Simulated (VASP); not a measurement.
Cu2O:

```xyz
3
Lattice="0.0000 2.5593 2.5593 2.5593 0.0000 2.5593 2.5593 2.5593 0.0000" Properties=species:S:1:pos:R:3 pbc="T T T"
O     0.0000    0.0000    0.0000
Cu    1.2796    1.2796    1.2796
Cu    3.8389    3.8389    3.8389
```

This cell differs from its parent crystal: strain +0.5%.

Base run:

```yaml
Program: VASP 6.6.1
Functional: r2SCAN
Potentials_or_basis: VASP PAW PBE potentials, release 64 (O, Cu)
Cutoff: 660 eV
k_mesh: 8 × 8 × 8
Occupations: fermi-dirac, width 0.02 eV
Spin: no spin polarisation
```

Its results: band gap on the k mesh zero (bands 14 and 15 overlap by 0.07 eV); pressure -1.7 GPa.

Question: The run is repeated on the same cell with these changes: functional from r2SCAN to PBE; cutoff from 660 eV to 600 eV. What comes out?

Answer: Band gap on the k mesh zero (bands 14 and 15 overlap by 0.07 eV); pressure 4.1 GPa.

Caveats: the structure was generated, so it needn't be the stable form of Cu2O; semilocal functionals underestimate gaps, and a narrow one can read as zero; the PAW data sets were made with another functional, which shifts forces and pressure a little (at least some runs); the cell stands under pressure (at least some runs).

Wall times with 3 atoms in the input: PBE single point, 63 s; r2SCAN single point, 3.9 min. They ran on one MPI rank of Intel Xeon 8259CL. Launch command: `mpirun -np 1 vasp_std > vasp.out`. This isn't a like-for-like benchmark. The hosts were shared, so the times are rough.
